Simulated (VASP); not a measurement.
# Sn3O: single point with LDA

Sn3O:

```xyz
4
Lattice="4.3167 0.0000 0.0000 0.0000 4.3167 0.0000 0.0000 0.0000 4.3167" Properties=species:S:1:pos:R:3 pbc="T T T"
O     0.0000    0.0000    0.0000
Sn    0.0000    2.1583    2.1583
Sn    2.1583    0.0000    2.1583
Sn    2.1583    2.1583    0.0000
```

| Quantity | Value |
| --- | --- |
| Program | VASP 6.6.1 |
| Task | single point |
| Functional | LDA |
| Potentials or basis | VASP PAW LDA potentials, release 64 (O, Sn_d) |
| Cutoff | 600 eV |
| k mesh | 6 × 6 × 6 |
| Occupations | methfessel-paxton, width 0.05 eV |
| Spin | no spin polarisation |
| Dipole correction | no |
| Further INCAR settings | ALGO = Normal; EDIFF = 1e-06; NBANDS = 32 |

The pressure is 1.3 GPa and the band gap on the k mesh is zero (bands 24 and 25 overlap by 1.30 eV).

Levels at points of the mesh, in eV from the Fermi level:
```csv
k point,band 21,band 22,band 23,band 24,band 25,band 26,band 27,band 28
"(0.00, 0.00, 0.00)",-4.02,-4.02,-0.92,-0.92,-0.92,3.47,3.47,3.47
"(0.50, 0.00, 0.00)",-2.94,-2.14,-1.94,-1.94,0.64,1.92,1.92,2.10
"(0.50, 0.50, 0.00)",-2.45,-1.87,-1.87,-0.04,0.19,0.85,0.85,3.16
"(0.50, 0.50, 0.50)",-5.13,-5.13,-5.13,0.26,0.26,0.26,6.17,7.80
```

Run time: 38 s on 1 thread of Intel(R) Xeon(R) Processor (Emerald Rapids), on a shared host, peak memory 0.2 GiB.

Caveat: spin-orbit coupling is left out, which moves the levels of the heavy elements.
